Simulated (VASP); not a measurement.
## TaF3: single point with PBE

The system is TaF3.

```
CELL_PARAMETERS angstrom
3.90120 0.00000 0.00000
0.00000 3.90120 0.00000
0.00000 0.00000 3.90120
ATOMIC_POSITIONS crystal
Ta 0.99706 0.99934 0.00200
F 0.50951 0.00318 0.00409
F 0.98231 0.49304 0.97532
F 0.03613 0.01004 0.50151
```

```
Program                : VASP 6.6.1
Task                   : single point
Functional             : PBE
Potentials or basis    : VASP PAW PBE potentials, release 64 (Ta_pv, F)
Cutoff                 : 600 eV
k mesh                 : 3 × 3 × 3
Occupations            : fermi-dirac, width 0.1 eV
Spin                   : no spin polarisation
Dipole correction      : no
Further INCAR settings : ALGO = Normal; EDIFF = 1e-06; NBANDS = 24
```

- Pressure: 26.7 GPa
- Largest force: 2.004 eV/Å
- Band gap on the k mesh: zero (bands 16 and 17 overlap by 2.01 eV)

Forces in eV/Å, atoms in the order of the input:
```
Ta   1.841 -0.753 -0.237
F   -1.798 -0.062 -0.019
F    0.048  0.907  0.183
F   -0.091 -0.092  0.073
```

Stress tensor (GPa, compression positive):
```
25.75 -0.13 -0.04
-0.13 27.71 -0.04
-0.04 -0.04 26.74
```

Levels at points of the mesh, in eV from the Fermi level:
```
           k point  band 13  band 14  band 15  band 16  band 17  band 18  band 19  band 20
(0.00, 0.00, 0.00)    -9.13    -9.11    -9.08    -1.21    -1.13    -1.05    -0.46     2.62
```

It took 17 s on 1 thread of AMD EPYC 7R13 Processor (Zen 3) (shared host), peak memory 0.15 GiB.

Caveat: the k points lie up to 0.54 Å⁻¹ apart, too coarse for converged energies and pressures of a metal; spin-orbit coupling is left out, which moves the levels of the heavy elements; forces of over 1 eV/Å act on the atoms, so gaps and moduli don't describe the material at rest.
